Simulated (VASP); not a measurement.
Input of a VASP 6.6.1 run:

File INCAR:

```
SYSTEM = Cr
  PREC = Accurate
  ENCUT = 520
  EDIFF = 1E-7
  ISMEAR = 1
  SIGMA = 0.1
  LREAL = .FALSE.
  LASPH = .TRUE.
  NELM = 80
  ALGO = Fast
  ISIF = 2
  LWAVE = .FALSE.
  LCHARG = .FALSE.
  GGA = PE
  NBANDS = 19
```

Contents of KPOINTS:

```
Automatic mesh
0
G
  18 18 18
  0 0 0
```

The input POSCAR:

```
Cr
1.0
    2.8336727524      0.0000000000      0.0000000000
    0.0000000000      2.8336727524      0.0000000000
    0.0000000000      0.0000000000      2.8550320947
Cr
2
Direct
    0.0000000000      0.0000000000      0.0000000000
    0.5000000000      0.5000000000      0.5000000000
```

Potentials or basis: VASP PAW PBE potentials, release 64 (Cr_pv).

Run with:

```sh
$ cat potpaw_PBE.64/Cr_pv/POTCAR > POTCAR
$ mpirun -np 1 vasp_std > vasp.out
```

Q: Predict the pressure.

A: 1.5 GPa.

Q: What does it give for the band gap on the k mesh?

A: Zero (band 12 reaches 12.26 eV, above the bottom of band 13 at 10.68 eV).

Stress tensor (GPa, compression positive):
```
 2.37  0.00  0.00
 0.00  2.37  0.00
 0.00  0.00 -0.39
```

Caveat: the run has no spin polarisation. Spin polarisation is off, so any magnetic state and its effect on volume and gap are missing.

The PBE single point behind this (2 atoms in its input) took 84 s (wall time) on one MPI rank of Intel Xeon 6975P-C (Granite Rapids). The host was shared with other jobs.
